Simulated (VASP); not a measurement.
Set up this calculation in VASP 6.6.1, as the native input.

```
Task                   : single point
Functional             : PBEsol
Potentials or basis    : VASP PAW PBE potentials, release 64 (Al, As)
Cutoff                 : 500 eV
k mesh                 : 9 × 9 × 9
Occupations            : gaussian, width 0.02 eV
Spin                   : no spin polarisation
Dipole correction      : no
Further INCAR settings : ALGO = Normal; EDIFF = 1e-06; NBANDS = 11
```

The structure of AlAs lies in POSCAR:

```
AlAs
1.0
   -0.0229224524      2.8203872575      2.8203872575
    2.8203872575     -0.0229224524      2.8203872575
    2.8203872575      2.8203872575     -0.0229224524
Al As
1 1
Direct
   -0.0006548779     -0.0006548779     -0.0006548779
    0.2506548779      0.2506548779      0.2506548779
```

This cell differs from its parent crystal: strained cell.

These files were run (other wordings do the same):

INCAR

```
SYSTEM = AlAs
PREC     = Accurate       ! precision mode
ENCUT    = 500            ! plane-wave cutoff, eV
EDIFF    = 1E-6           ! SCF threshold, eV
ISMEAR   = 0              ! smearing method
SIGMA    = 0.02           ! smearing width, eV
LREAL    = .False.        ! projectors in reciprocal space
LASPH    = .True.         ! aspherical terms in the spheres
NELM     = 120            ! most SCF steps
ALGO     = Normal         ! electronic algorithm
ISIF     = 2              ! what is computed and relaxed
LWAVE    = .False.        ! write WAVECAR
LCHARG   = .False.        ! write CHGCAR
GGA      = PS             ! functional
NBANDS   = 11             ! bands
GGA_COMPAT= .False.
```

KPOINTS

```
regular mesh
0
Gamma
  9 9 9
  0 0 0
```

Potentials or basis: VASP PAW PBE potentials, release 64 (Al, As).

The run is started by

```sh
$ cat potpaw_PBE.64/Al/POTCAR potpaw_PBE.64/As/POTCAR > POTCAR
$ mpirun -np 1 vasp_std > vasp.out
```

It gave:

```json
{
  "Pressure": "0.7 GPa",
  "Band gap on the k mesh": "1.32 eV (least direct gap 1.89 eV)"
}
```

Caveat: the cell differs from its parent crystal (strained cell); the PAW data sets were made with another functional, which shifts forces and pressure a little; an odd mesh through Γ misses points on the zone boundary, where band edges can lie.

Wall time 50 s on 1 thread of AMD EPYC 7R13, with other jobs on the host, peak memory 0.16 GiB.
